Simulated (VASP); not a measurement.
# MgSnO2 (R-3m) in VASP: single point with PBE

Aim: the single point of MgSnO2 with PBE.

Everything below comes from runs of VASP 6.6.1. Logs are shortened: lines on timing, memory, paths and dates and some standing lists are left out, and cuts for length are marked.

## Step 1: The cell of the first run

The structure is trigonal, space group R-3m (No. 166). The conventional cell has a = 3.171 Å, b = 3.171 Å, c = 18.587 Å, α = 90.00°, β = 90.00°, γ = 120.00°. Mg (site symmetry -3m) has 6 O at 2.12 Å within 2.8 Å. Sn (site symmetry -3m) has 2 O at 2.03 Å within 2.7 Å. Within 2.7 Å of O (site symmetry 3m) lie 1 Sn at 2.03 Å and 3 Mg at 2.12 Å.

## Step 2: Single point, PBE

File INCAR:

```
  PREC = Accurate
  ENCUT = 520
  EDIFF = 1E-7
  ISMEAR = 0
  SIGMA = 0.01
  LREAL = False
  LASPH = True
  NELM = 100
  ALGO = Normal
  ISIF = 2
  LWAVE = False
  LCHARG = False
  GGA = PE
  NBANDS = 22
```

File KPOINTS:

```
regular mesh
0
Gamma
  12 12 12
```

File POSCAR:

```
MgSnO2
1.0
    1.5856308450      0.9154643952      6.1955020442
   -1.5856308450      0.9154643952      6.1955020442
    0.0000000000     -1.8309287904      6.1955020442
Mg Sn O
1 1 2
Direct
    0.0000000000      0.0000000000      0.0000000000
    0.5000000000      0.5000000000      0.5000000000
    0.6093066134      0.6093066134      0.6093066134
    0.3906933866      0.3906933866      0.3906933866
```

Potentials or basis: VASP PAW PBE potentials, release 64 (Mg, Sn_d, O).

Command:

```sh
cat potpaw_PBE.64/Mg/POTCAR potpaw_PBE.64/Sn_d/POTCAR potpaw_PBE.64/O/POTCAR > POTCAR
mpirun -np 1 vasp_std > vasp.out
```

OUTCAR:

```text
PREC = Accurate
   ENCUT = 520
   EDIFF = 1E-7
   ISMEAR = 0
   LREAL = False
   LASPH = True
   NELM = 100
   ISIF = 2
   GGA = PE

 ion  position               nearest neighbor table
   1  0.000  0.000  0.000-   3 2.12   3 2.12   4 2.12   4 2.12   3 2.12   4 2.12   2 3.60   2 3.60
                             2 3.60   2 3.60   2 3.60   2 3.60
   2  0.500  0.500  0.500-   3 2.03   4 2.03   1 3.60   1 3.60   1 3.60   1 3.60   1 3.60   1 3.60

   3  0.609  0.609  0.609-   2 2.03   1 2.12   1 2.12   1 2.12
   4  0.391  0.391  0.391-   2 2.03   1 2.12   1 2.12   1 2.12

  LATTYP: Found a trigonal (rhomboedric) cell.
 ALAT       =     6.4603827917
 COS(alpha) =     0.8795192497

  Lattice vectors:

 A1 = (   1.5856308450,   0.9154643952,   6.1955020442)
 A2 = (  -1.5856308450,   0.9154643952,   6.1955020442)
 A3 = (   0.0000000000,  -1.8309287904,   6.1955020442)

Analysis of symmetry for initial positions (statically):
=====================================================================
 Subroutine PRICEL returns:
 Original cell was already a primitive cell.

 Routine SETGRP: Setting up the symmetry group for a
 trigonal (rhombohedral) supercell.

 Subroutine GETGRP returns: Found 12 space group operations
 (whereof 12 operations were pure point group operations)
 out of a pool of 12 trial point group operations.

The static configuration has the point symmetry D_3d.

Analysis of symmetry for dynamics (positions and initial velocities):
=====================================================================
 Subroutine PRICEL returns:
 Original cell was already a primitive cell.

 Routine SETGRP: Setting up the symmetry group for a
 trigonal (rhombohedral) supercell.

 Subroutine GETGRP returns: Found 12 space group operations
 (whereof 12 operations were pure point group operations)
 out of a pool of 12 trial point group operations.

The dynamic configuration has the point symmetry D_3d.

 Subroutine INISYM returns: Found 12 space group operations
 (whereof 12 operations are pure point group operations),
 and found     1 'primitive' translations

----------------------------------------------------------------------------------------

                                     Primitive cell

  volume of cell :      53.9599

  direct lattice vectors                    reciprocal lattice vectors
     1.585630845  0.915464395  6.195502044     0.315331908  0.182056962  0.053802473
    -1.585630845  0.915464395  6.195502044    -0.315331908  0.182056962  0.053802473
     0.000000000 -1.830928790  6.195502044     0.000000000 -0.364113924  0.053802473

  length of vectors
     6.460382792  6.460382792  6.460382792     0.368067461  0.368067461  0.368067461

  position of ions in fractional coordinates (direct lattice)
     0.000000000  0.000000000  0.000000000
     0.500000000  0.500000000  0.500000000
     0.609306613  0.609306613  0.609306613
     0.390693387  0.390693387  0.390693387

  ion indices of the primitive-cell ions
   primitive index   ion index
                 1           1
                 2           2
                 3           3
                 4           4

----------------------------------------------------------------------------------------

 KPOINTS: regular mesh

Automatic generation of k-mesh.
 Grid dimensions read from file:
 generate k-points for:   12   12   12

 Generating k-lattice:

  Cartesian coordinates                     Fractional coordinates (reciprocal lattice)
     0.026277659  0.015171414  0.004483539     0.083333333  0.000000000  0.000000000
    -0.026277659  0.015171414  0.004483539     0.000000000  0.083333333  0.000000000
     0.000000000 -0.030342827  0.004483539     0.000000000  0.000000000  0.083333333

  Length of vectors
     0.030672288  0.030672288  0.030672288

  Shift w.r.t. Gamma in fractional coordinates (k-lattice)
     0.000000000  0.000000000  0.000000000

 Subroutine IBZKPT returns following result:
 ===========================================

 Found    189 irreducible k-points:

 Following reciprocal coordinates:
            Coordinates               Weight
  0.000000  0.000000  0.000000      1.000000
  0.083333  0.000000  0.000000      6.000000
  0.166667  0.000000  0.000000      6.000000
  0.250000  0.000000 -0.000000      6.000000
  0.333333  0.000000  0.000000      6.000000
  0.416667  0.000000  0.000000      6.000000
[... 16 lines left out ...]
  0.500000  0.166667  0.000000     12.000000
 -0.416667  0.166667  0.000000     12.000000
 [... further k-points ...]
   k-points           NKPTS =    189   k-points in BZ     NKDIM =    189   number of bands    NBANDS=     22
   number of dos      NEDOS =    301   number of ions     NIONS =      4
   total plane-waves  NPLWV = 110592
   dimension x,y,z NGX =    48 NGY =   48 NGZ =   48
   dimension x,y,z NGXF=    96 NGYF=   96 NGZF=   96
   ions per type =               1   1   2
   NGX,Y,Z   is equivalent  to a cutoff of  12.35, 12.35, 12.35 a.u.
   NGXF,Y,Z  is equivalent  to a cutoff of  24.70, 24.70, 24.70 a.u.
 SYSTEM =  unknown system
   PREC   = accura    normal or accurate (medium, high low for compatibility)
   ISTART =      0    job   : 0-new  1-cont  2-samecut
   ICHARG =      2    charge: 1-file 2-atom 10-const
   ISPIN  =      1    spin polarized calculation?
   LNONCOLLINEAR =      F non collinear calculations
   LSORBIT =      F    spin-orbit coupling
   LASPH  =      T    aspherical Exc in radial PAW
   ENCUT  =  520.0 eV  38.22 Ry    6.18 a.u.  12.01 12.01 12.01*2*pi/ulx,y,z
   NELM   =    100;   NELMIN=  2; NELMDL= -5     # of ELM steps
   EDIFF  = 0.1E-06   stopping-criterion for ELM
   LREAL  =      F    real-space projection
   EDIFFG = 0.1E-05   stopping-criterion for IOM
   NSW    =      0    number of steps for IOM
   IBRION =     -1    ionic relax: 0-MD 1-quasi-New 2-CG
   NFREE  =      0    steps in history (QN), initial steepest desc. (CG)
   ISIF   =      2    stress and relaxation
   ISYM   =      2    0-nonsym 1-usesym 2-fastsym
   POTIM  = 0.5000    time-step for ionic-motion
   TEBEG  =    0.0;   TEEND  =   0.0 temperature during run
   PSTRESS=    0.0 pullay stress
   NELECT =      28.0000    total number of electrons
   NUPDOWN=      -1.0000    fix difference up-down
   EMIN   =  10.00;   EMAX   =-10.00  energy-range for DOS
   EFERMI =   0.00;   METHOD = LEGACY
   ISMEAR =     0;   SIGMA  =   0.01  broadening in eV -4-tet -1-fermi 0-gaus
   EFERMI_NEDOS =   21; number of points for ismear=-14 and -15
   IALGO  =     38    algorithm
   IMIX   =      4    mixing-type and parameters
     AMIX     =   0.40;   BMIX     =  1.00
     AMIX_MAG =   1.60;   BMIX_MAG =  1.00
  volume/ion in A,a.u.               =      13.49        91.03
  Fermi-wavevector in a.u.,A,eV,Ry     =   1.315539  2.486008 23.546827  1.730643
  Thomas-Fermi vector in A             =   2.445715
   LORBIT       =      0    0 simple, 1 ext, 2 COOP (PROOUT), +10 PAW based schemes
   GGA     = PE    functional components
   LHFCALC =     F    Hartree Fock is set to
   AEXX    =    0.0000 exact exchange contribution
   IVDW    =     0    specifies the selected vdW correction
   LEPSILON=     F    determine dielectric tensor
   LRPA    =     F    only Hartree local field effects (RPA)
 non-spin polarized calculation
 Gauss-broadening in eV      SIGMA  =   0.01
  energy-cutoff  :      520.00
  volume of cell :       53.96
 maximum number of plane-waves:      1470
   NGX = 23   NGY = 23   NGZ = 23

 number of electron      27.9999994 magnetization

 Free energy of the ion-electron system (eV)
  ---------------------------------------------------
  ext. energy  EPLUGINS =         0.00000000
  ---------------------------------------------------
  free energy    TOTEN  =       -22.20075278 eV

  energy without entropy =      -22.20075278  energy(sigma->0) =      -22.20075278

 E-fermi :   5.3154     XC(G=0): -10.5993

 val. band max:        5.2609980778   @ k =  -0.1667   0.5000   0.1667
 cond. band min:       5.4450465832   @ k =  -0.1667   0.5000   0.1667
 fundamental gap:      0.1840485054
 Fermi energy:         5.3154317150

 k-point     1 :       0.0000    0.0000    0.0000
  band No.  band energies     occupation
      1     -16.2335      2.00000
      2     -16.0295      2.00000
      3     -16.0295      2.00000
      4     -15.6836      2.00000
      5     -15.6836      2.00000
      6     -12.3253      2.00000
[... 14 lines left out ...]
     21      18.7487      0.00000
     22      18.7502      0.00000

 k-point     2 :       0.0833    0.0000    0.0000
  band No.  band energies     occupation
      1     -16.2242      2.00000
      2     -16.0321      2.00000
      3     -16.0137      2.00000
      4     -15.6921      2.00000
      5     -15.6855      2.00000
      6     -12.2792      2.00000
[... 14 lines left out ...]
     21      18.9714      0.00000
     22      19.4624      0.00000

 k-point     3 :       0.1667    0.0000    0.0000
  band No.  band energies     occupation
      1     -16.2009      2.00000
      2     -16.0377      2.00000
      3     -15.9704      2.00000
      4     -15.7154      2.00000
      5     -15.6908      2.00000
      6     -12.1514      2.00000
[... 14 lines left out ...]
     21      17.9838      0.00000
     22      20.1336      0.00000
[... 476 lines left out ...]
 k-point    23 :       0.5000    0.1667    0.0000
  band No.  band energies     occupation
      1     -16.1195      2.00000
      2     -16.0036      2.00000
      3     -15.8367      2.00000
      4     -15.7918      2.00000
      5     -15.7286      2.00000
      6     -11.7168      2.00000
[... 14 lines left out ...]
     21      17.0203      0.00000
     22      18.2971      0.00000

 k-point    24 :      -0.4167    0.1667    0.0000
  band No.  band energies     occupation
      1     -16.1190      2.00000
      2     -15.9925      2.00000
      3     -15.8304      2.00000
      4     -15.7970      2.00000
      5     -15.7320      2.00000
      6     -11.6477      2.00000
[... 14 lines left out ...]
     21      17.1455      0.00000
     22      18.3731      0.00000

 [... further k-points ...]

------------------------ aborting loop because EDIFF is reached ----------------------------------------

  FORCE on cell =-STRESS in cart. coord.  units (eV):
  Direction    XX          YY          ZZ          XY          YZ          ZX
  --------------------------------------------------------------------------------------
  -------------------------------------------------------------------------------------
  Total       -0.1272308     -0.1272308      0.1709206     -0.0000000      0.0000000      0.0000000
  in kB       -3.7777368     -3.7777368      5.0749727     -0.0000000      0.0000000      0.0000000
  external PRESSURE =      -0.8268336 kB  Pullay stress =       0.0000000 kB

 VOLUME and BASIS-vectors are now :
 -----------------------------------------------------------------------------
  energy-cutoff  :      520.00
  volume of cell :       53.96
      direct lattice vectors                 reciprocal lattice vectors
     1.585630845  0.915464395  6.195502044     0.315331908  0.182056962  0.053802473
    -1.585630845  0.915464395  6.195502044    -0.315331908  0.182056962  0.053802473
     0.000000000 -1.830928790  6.195502044     0.000000000 -0.364113924  0.053802473

 POSITION                                       TOTAL-FORCE (eV/Angst)
 -----------------------------------------------------------------------------------
      0.00000      0.00000      0.00000        -0.000000     -0.000000      0.000000
      0.00000      0.00000      9.29325         0.000000      0.000000     -0.000000
      0.00000      0.00000     11.32488        -0.000000      0.000000      0.083355
      0.00000      0.00000      7.26163        -0.000000      0.000000     -0.083355
 -----------------------------------------------------------------------------------
    total drift:                                0.000000      0.000000     -0.000000

  FREE ENERGIE OF THE ION-ELECTRON SYSTEM (eV)
  ---------------------------------------------------
  free  energy   TOTEN  =       -22.2007527812 eV

  energy  without entropy=      -22.2007527812  energy(sigma->0) =      -22.20075278
```

Run time: 6 min. Hardware: 1 thread of AMD EPYC 9R45 (Zen 5), shared host; peak memory 0.46 GiB.

Results:

```
Free energy            : -22.2008 eV
Pressure               : -0.1 GPa
Largest force          : 0.083 eV/Å
Band gap on the k mesh : 0.18 eV
```

Forces in eV/Å, atoms in the order of the input:
```
Mg   0.000  0.000  0.000
Sn   0.000  0.000  0.000
O    0.000  0.000  0.083
O    0.000  0.000 -0.083
```

Levels at points of the mesh, in eV from the valence-band top:
| k point | band 12 | band 13 | band 14 | band 15 | band 16 | band 17 |
| --- | --- | --- | --- | --- | --- | --- |
| (0.00, 0.00, 0.00) | -1.52 | -1.19 | -1.19 | 4.37 | 6.89 | 10.05 |
| (0.50, 0.00, 0.00) | -2.05 | -1.65 | -1.37 | 0.41 | 5.96 | 7.76 |
| (0.50, 0.50, 0.00) | -2.27 | -1.38 | -0.96 | 0.92 | 5.85 | 7.18 |
| (0.50, 0.50, 0.50) | -1.01 | -1.01 | -0.11 | 2.93 | 7.79 | 9.89 |

Caveat: semilocal functionals underestimate gaps, and a narrow one can read as zero; spin-orbit coupling is left out, which moves the levels of the heavy elements. A k mesh can miss the band edges.
